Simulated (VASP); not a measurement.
# TaAl5B (P-6m2) in VASP: notebook

TaAl5B is run at these levels: PBE; tasks: relaxation of cell and atoms.

Everything below comes from runs of VASP 6.6.1. Logs are shortened: lines on timing, memory, paths and dates and some standing lists are left out, and cuts for length are marked.

### 1 The cell of the first run

The structure is hexagonal, space group P-6m2 (No. 187). Conventional cell: a = 4.385 Å, b = 4.385 Å, c = 7.365 Å, α = 90.00°, β = 90.00°, γ = 120.00°. Ta (site symmetry -6m2) has 8 Al at 2.19 to 2.83 Å within 2.9 Å. Al (site symmetry mm2) has 4 Al at 2.13 to 2.26 Å and 2 Ta at 2.19 Å within 2.8 Å. Within 2.3 Å of Al (site symmetry 3m) lie 1 Al at 1.70 Å. Within 3.5 Å of B (site symmetry -6m2) lie 6 Al at 2.67 Å.

The cell was generated, and may not be a known phase.

### 2 Relaxation of cell and atoms, PBE

The input, INCAR:

```
ALGO = Normal
EDIFF = 1E-7
EDIFFG = -0.08
ENCUT = 500
GGA = PE
GGA_COMPAT = F
IBRION = 2
ISIF = 3
ISMEAR = 0
LASPH = T
LCHARG = F
LREAL = F
LWAVE = F
NELM = 120
NELMIN = 4
NSW = 36
PREC = Accurate
SIGMA = 0.2
```

The input, KPOINTS:

```
k-points
0
Gamma
  4 4 2
```

The input, POSCAR:

```
TaAl5B
1.0
    4.3853462500      0.0000000000      0.0000000000
   -2.1926731200      3.7978212600      0.0000000000
    0.0000000000      0.0000000000      7.3650840300
Ta Al B
1 5 1
Direct
    0.6666666700      0.3333333300      0.5000000000
    0.1715504400      0.8284495600      0.5000000000
    0.1715504400      0.3431008700      0.5000000000
    0.6568991300      0.8284495600      0.5000000000
    0.6666666700      0.3333333300      0.8845050200
    0.6666666700      0.3333333300      0.1154949800
    0.0000000000      0.0000000000      0.0000000000
```

Potentials or basis: VASP PAW PBE potentials, release 64 (Ta_pv, Al, B).

The run is started by

```sh
$ cat potpaw_PBE.64/Ta_pv/POTCAR potpaw_PBE.64/Al/POTCAR potpaw_PBE.64/B/POTCAR > POTCAR
$ mpirun -np 1 vasp_std > vasp.out
```

OUTCAR:

```text
EDIFF = 1E-7
   EDIFFG = -0.08
   ENCUT = 500
   GGA = PE
   IBRION = 2
   ISIF = 3
   ISMEAR = 0
   LASPH = T
   LREAL = F
   NELM = 120
   NELMIN = 4
   NSW = 36
   PREC = Accurate

 ion  position               nearest neighbor table
   1  0.667  0.333  0.500-   3 2.19   4 2.19   3 2.19   4 2.19   2 2.19   2 2.19   5 2.83   6 2.83

   2  0.172  0.828  0.500-   4 2.13   3 2.13   1 2.19   1 2.19   4 2.26   3 2.26
   3  0.172  0.343  0.500-   2 2.13   4 2.13   1 2.19   1 2.19   2 2.26   4 2.26
   4  0.657  0.828  0.500-   2 2.13   3 2.13   1 2.19   1 2.19   2 2.26   3 2.26
   5  0.667  0.333  0.885-   6 1.70   7 2.67   7 2.67   7 2.67   1 2.83
   6  0.667  0.333  0.115-   5 1.70   7 2.67   7 2.67   7 2.67   1 2.83
   7  0.000  0.000  0.000-   5 2.67   6 2.67   5 2.67   6 2.67   5 2.67   6 2.67

  LATTYP: Found a hexagonal cell.
 ALAT       =     4.3853462500
 C/A-ratio  =     1.6794760573

  Lattice vectors:

 A1 = (   4.3853462500,   0.0000000000,   0.0000000000)
 A2 = (  -2.1926731200,   3.7978212600,   0.0000000000)
 A3 = (   0.0000000000,   0.0000000000,   7.3650840300)

Analysis of symmetry for initial positions (statically):
=====================================================================
 Subroutine PRICEL returns:
 Original cell was already a primitive cell.

 Routine SETGRP: Setting up the symmetry group for a
 hexagonal supercell.

 Subroutine GETGRP returns: Found 12 space group operations
 (whereof 12 operations were pure point group operations)
 out of a pool of 24 trial point group operations.

The static configuration has the point symmetry D_3h.

Analysis of symmetry for dynamics (positions and initial velocities):
=====================================================================
 Subroutine PRICEL returns:
 Original cell was already a primitive cell.

 Routine SETGRP: Setting up the symmetry group for a
 hexagonal supercell.

 Subroutine GETGRP returns: Found 12 space group operations
 (whereof 12 operations were pure point group operations)
 out of a pool of 24 trial point group operations.

The dynamic configuration has the point symmetry D_3h.

 Subroutine INISYM returns: Found 12 space group operations
 (whereof 12 operations are pure point group operations),
 and found     1 'primitive' translations

----------------------------------------------------------------------------------------

                                     Primitive cell

  volume of cell :     122.6637

  direct lattice vectors                    reciprocal lattice vectors
     4.385346250  0.000000000  0.000000000     0.228032165  0.131654431  0.000000000
    -2.192673120  3.797821260  0.000000000     0.000000000  0.263308864  0.000000000
     0.000000000  0.000000000  7.365084030     0.000000000  0.000000000  0.135775776

  length of vectors
     4.385346250  4.385346250  7.365084030     0.263308864  0.263308864  0.135775776

  position of ions in fractional coordinates (direct lattice)
     0.666666670  0.333333330  0.500000000
     0.171550440  0.828449560  0.500000000
     0.171550440  0.343100870  0.500000000
     0.656899130  0.828449560  0.500000000
     0.666666670  0.333333330  0.884505020
     0.666666670  0.333333330  0.115494980
     0.000000000  0.000000000  0.000000000

  ion indices of the primitive-cell ions
   primitive index   ion index
                 1           1
                 2           2
                 3           3
                 4           4
                 5           5
                 6           6
                 7           7

----------------------------------------------------------------------------------------

 KPOINTS: k-points

Automatic generation of k-mesh.
 Grid dimensions read from file:
 generate k-points for:    4    4    2

 Generating k-lattice:

  Cartesian coordinates                     Fractional coordinates (reciprocal lattice)
     0.057008041  0.032913608  0.000000000     0.250000000  0.000000000  0.000000000
     0.000000000  0.065827216  0.000000000     0.000000000  0.250000000  0.000000000
     0.000000000  0.000000000  0.067887888     0.000000000  0.000000000  0.500000000

  Length of vectors
     0.065827216  0.065827216  0.067887888

  Shift w.r.t. Gamma in fractional coordinates (k-lattice)
     0.000000000  0.000000000  0.000000000

 Subroutine IBZKPT returns following result:
 ===========================================

 Found      8 irreducible k-points:

 Following reciprocal coordinates:
            Coordinates               Weight
  0.000000  0.000000  0.000000      1.000000
  0.250000  0.000000  0.000000      6.000000
  0.500000  0.000000  0.000000      3.000000
  0.250000  0.250000  0.000000      6.000000
  0.000000  0.000000  0.500000      1.000000
  0.250000  0.000000  0.500000      6.000000
  0.500000  0.000000  0.500000      3.000000
  0.250000  0.250000  0.500000      6.000000
   k-points           NKPTS =      8   k-points in BZ     NKDIM =      8   number of bands    NBANDS=     18
   number of dos      NEDOS =    301   number of ions     NIONS =      7
   total plane-waves  NPLWV =  55296
   dimension x,y,z NGX =    32 NGY =   32 NGZ =   54
   dimension x,y,z NGXF=    64 NGYF=   64 NGZF=  108
   ions per type =               1   5   1
   NGX,Y,Z   is equivalent  to a cutoff of  12.13, 12.13, 12.19 a.u.
   NGXF,Y,Z  is equivalent  to a cutoff of  24.26, 24.26, 24.38 a.u.
 SYSTEM =  unknown system
   PREC   = accura    normal or accurate (medium, high low for compatibility)
   ISTART =      0    job   : 0-new  1-cont  2-samecut
   ICHARG =      2    charge: 1-file 2-atom 10-const
   ISPIN  =      1    spin polarized calculation?
   LNONCOLLINEAR =      F non collinear calculations
   LSORBIT =      F    spin-orbit coupling
   LASPH  =      T    aspherical Exc in radial PAW
   ENCUT  =  500.0 eV  36.75 Ry    6.06 a.u.   8.00  8.00 13.43*2*pi/ulx,y,z
   NELM   =    120;   NELMIN=  4; NELMDL= -5     # of ELM steps
   EDIFF  = 0.1E-06   stopping-criterion for ELM
   LREAL  =      F    real-space projection
   EDIFFG = -.8E-01   stopping-criterion for IOM
   NSW    =     36    number of steps for IOM
   IBRION =      2    ionic relax: 0-MD 1-quasi-New 2-CG
   NFREE  =      1    steps in history (QN), initial steepest desc. (CG)
   ISIF   =      3    stress and relaxation
   ISYM   =      2    0-nonsym 1-usesym 2-fastsym
   POTIM  = 0.5000    time-step for ionic-motion
   TEBEG  =    0.0;   TEEND  =   0.0 temperature during run
   PSTRESS=    0.0 pullay stress
   NELECT =      29.0000    total number of electrons
   NUPDOWN=      -1.0000    fix difference up-down
   EMIN   =  10.00;   EMAX   =-10.00  energy-range for DOS
   EFERMI =   0.00;   METHOD = LEGACY
   ISMEAR =     0;   SIGMA  =   0.20  broadening in eV -4-tet -1-fermi 0-gaus
   EFERMI_NEDOS =   21; number of points for ismear=-14 and -15
   IALGO  =     38    algorithm
   IMIX   =      4    mixing-type and parameters
     AMIX     =   0.40;   BMIX     =  1.00
     AMIX_MAG =   1.60;   BMIX_MAG =  1.00
  volume/ion in A,a.u.               =      17.52       118.25
  Fermi-wavevector in a.u.,A,eV,Ry     =   1.012283  1.912938 13.942131  1.024718
  Thomas-Fermi vector in A             =   2.145384
   LORBIT       =      0    0 simple, 1 ext, 2 COOP (PROOUT), +10 PAW based schemes
   GGA     = PE    functional components
   LHFCALC =     F    Hartree Fock is set to
   AEXX    =    0.0000 exact exchange contribution
   IVDW    =     0    specifies the selected vdW correction
   LEPSILON=     F    determine dielectric tensor
   LRPA    =     F    only Hartree local field effects (RPA)
 conjugate gradient relaxation of ions
 non-spin polarized calculation
 Gauss-broadening in eV      SIGMA  =   0.20
  energy-cutoff  :      500.00
  volume of cell :      122.66
 maximum number of plane-waves:      3122
 NGX is ok and might be reduce to    32

--------------------------------------- Ionic step        1  -------------------------------------------

 number of electron      29.0000003 magnetization

 Free energy of the ion-electron system (eV)
  ---------------------------------------------------
  ext. energy  EPLUGINS =         0.00000000
  ---------------------------------------------------
  free energy    TOTEN  =       -14.65895967 eV

  energy without entropy =      -14.54703101  energy(sigma->0) =      -14.60299534

 E-fermi :   5.2007     XC(G=0):  -9.6513

 val. band max:        5.1517470534   @ k =   0.0000   0.0000   0.0000
 cond. band min:       5.2181952662   @ k =   0.2500   0.0000   0.5000
 fundamental gap:      0.0664482128
 Fermi energy:         5.2006631464

 k-point     1 :       0.0000    0.0000    0.0000
  band No.  band energies     occupation
      1     -27.5402      2.00000
      2     -27.5402      2.00000
      3     -26.8701      2.00000
      4      -5.1218      2.00000
      5      -3.4507      2.00000
      6       0.5903      2.00000
[... 10 lines left out ...]
     17       6.7914      0.00000
     18       6.7914      0.00000
[... 261 lines left out ...]
  FREE ENERGIE OF THE ION-ELECTRON SYSTEM (eV)
  ---------------------------------------------------
  free  energy   TOTEN  =       -28.8747485836 eV

  energy  without entropy=      -28.7519713854  energy(sigma->0) =      -28.81335998

[... ionic steps 4 to 11 ...]

--------------------------------------- Ionic step       12  -------------------------------------------

 number of electron      28.9999996 magnetization

------------------------ aborting loop because EDIFF is reached ----------------------------------------

  FORCE on cell =-STRESS in cart. coord.  units (eV):
  Direction    XX          YY          ZZ          XY          YZ          ZX
  --------------------------------------------------------------------------------------
  -------------------------------------------------------------------------------------
  Total        0.0502709      0.0502709      0.3569791      0.0000000     -0.0000000      0.0000000
  in kB        0.4364152      0.4364152      3.0990322      0.0000000     -0.0000000      0.0000000
  external PRESSURE =       1.3239542 kB  Pullay stress =       0.0000000 kB
[... 67 lines left out ...]
  energy  without entropy=      -29.6991131492  energy(sigma->0) =      -29.75376007

--------------------------------------- Ionic step       14  -------------------------------------------

 number of electron      28.9999996 magnetization

 Free energy of the ion-electron system (eV)
  ---------------------------------------------------
  ext. energy  EPLUGINS =         0.00000000
  ---------------------------------------------------
  free energy    TOTEN  =       -29.80898238 eV

  energy without entropy =      -29.69938276  energy(sigma->0) =      -29.75418257

 E-fermi :   2.4049     XC(G=0):  -8.1996

 val. band max:        2.3617906315   @ k =   0.2500   0.2500   0.5000
 cond. band min:       2.4100885957   @ k =   0.2500   0.0000   0.0000
 fundamental gap:      0.0482979642
 Fermi energy:         2.4048621604

 k-point     1 :       0.0000    0.0000    0.0000
  band No.  band energies     occupation
      1     -30.9194      2.00000
      2     -30.8434      2.00000
      3     -30.8434      2.00000
      4      -5.8604      2.00000
      5      -3.9062      2.00000
      6      -1.2509      2.00000
[... 10 lines left out ...]
     17       2.6597      0.07155
     18       3.6068      0.00000
[... 179 lines left out ...]
  FREE ENERGIE OF THE ION-ELECTRON SYSTEM (eV)
  ---------------------------------------------------
  free  energy   TOTEN  =       -29.8089823816 eV

  energy  without entropy=      -29.6993827603  energy(sigma->0) =      -29.75418257

 reached required accuracy - stopping structural energy minimisation
```

Wall time 2.6 min (1 thread of Intel Xeon 8481C, shared host); peak memory 0.24 GiB.

What came out:

* Free energy: -29.8090 eV
* Relaxed volume: 26.45 Å³/atom
* Relaxed cell: a = 5.313 Å, b = 5.313 Å, c = 7.575 Å, α = 90.00°, β = 90.00°, γ = 120.00°
* Space group after relaxing (to 0.1 Å): P-6m2 (No. 187)
* Energy gained by relaxing: 2164.3 meV/atom
* Ionic steps: 14
* Pressure after relaxing: 0.0 GPa
* Largest force after relaxing: 0.003 eV/Å
* Band gap on the k mesh: zero (an odd number of electrons rules out a gap without spin polarisation)

Forces in eV/Å, atoms in the order of the input:
```
Ta   0.000  0.000  0.000
Al  -0.003  0.002  0.000
Al   0.000 -0.003  0.000
Al   0.003  0.002  0.000
Al   0.000  0.000 -0.003
Al   0.000  0.000  0.003
B    0.000  0.000  0.000
```

Step by step:
| step | energy change (eV) | largest force (eV/Å) | pressure (GPa) | volume (Å³) |
| --- | --- | --- | --- | --- |
| 1 | 0.0000 | 21.2531 | 58.66 | 122.66 |
| 2 | -9.3759 | 5.7657 | -1.62 | 273.78 |
| 3 | -14.2158 | 1.7703 | 3.72 | 183.76 |
| 4 | -14.2029 | 1.8256 | 2.87 | 187.31 |
| 5 | -14.2117 | 1.7773 | 3.21 | 185.85 |
| 6 | -14.7256 | 1.4177 | -2.32 | 201.19 |
| 7 | -14.7305 | 1.4588 | -1.88 | 199.56 |
| 8 | -14.9762 | 1.0240 | -1.43 | 193.93 |
| 9 | -15.1097 | 0.6458 | 0.07 | 185.04 |
| 10 | -15.1204 | 0.5341 | -0.49 | 187.59 |
| 11 | -15.1227 | 0.5635 | -0.35 | 186.90 |
| 12 | -15.1487 | 0.1014 | 0.13 | 184.56 |
| 13 | -15.1494 | 0.0885 | 0.06 | 184.88 |
| 14 | -15.1500 | 0.0033 | 0.00 | 185.18 |

Final structure:
```
Ta Al B
1.0
     5.31292    0.00000    0.00000
    -2.65646    4.60113    0.00000
     0.00000    0.00000    7.57507
Ta Al B
1 5 1
Direct
  0.66667 0.33333 0.50000
  0.16656 0.83344 0.50000
  0.16656 0.33312 0.50000
  0.66688 0.83344 0.50000
  0.66667 0.33333 0.83356
  0.66667 0.33333 0.16644
  0.00000 0.00000 0.00000
```

Caveat: the k points lie up to 0.41 Å⁻¹ apart in the final cell, too coarse for converged energies and pressures of a metal; the volume moved by over 15 % at a fixed basis, so the end points are rough; spin-orbit coupling is left out, which moves the levels of the heavy elements.

(Part 1 of 2 ends here.)

The gap in the log of VASP goes by the Fermi energy; the results here count the filled bands.